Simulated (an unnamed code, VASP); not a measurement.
# KF: VASP beside the unnamed code

```
K F
1.0
     4.39317    0.00000    0.00000
    -2.19658    3.80459    0.00000
     0.00000    0.00000    5.16408
K F
2 2
Direct
  0.33333 0.66667 0.25000
  0.66667 0.33333 0.75000
  0.66667 0.33333 0.25000
  0.33333 0.66667 0.75000
```

Alike in both runs: task single point; functional r2SCAN; k mesh 6 × 6 × 4; no spin polarisation.

|  | VASP | unnamed code |
| --- | --- | --- |
| version | VASP 6.6.1 | unnamed code |
| potentials or method | VASP PAW PBE potentials, release 64 (K_sv, F) | plane waves, PAW |
| plane-wave cutoff (eV) | 520 | 500 |
| occupations | gaussian, width 0.01 eV | fixed |
| valence electrons in the cell | 32 | 32 |

```tsv
	VASP	unnamed code	unnamed code less VASP
gap on the k mesh at the Fermi level (eV)	6.13	6.13	+0.008
pressure (GPa)	2.0	2.0	-0.02
traceless stress, the component that is largest in VASP (GPa)	0.28	0.28	-0.005
```

VASP's potentials were made for PBE, not for r2SCAN.

Cost of the runs:

- unnamed code: 3.7 s of wall time on 2 threads of an Arm Neoverse V1, started by `dft run input.yaml --threads 2 --pin off --max-ram 2764MiB --backend cpu --events-out ev --progress --plain --runs-dir out`.

Each run was timed once on a shared host, so it is rough. A run may also have computed things that aren't shown. The unnamed code was a development build. These times show the scale of the cost.
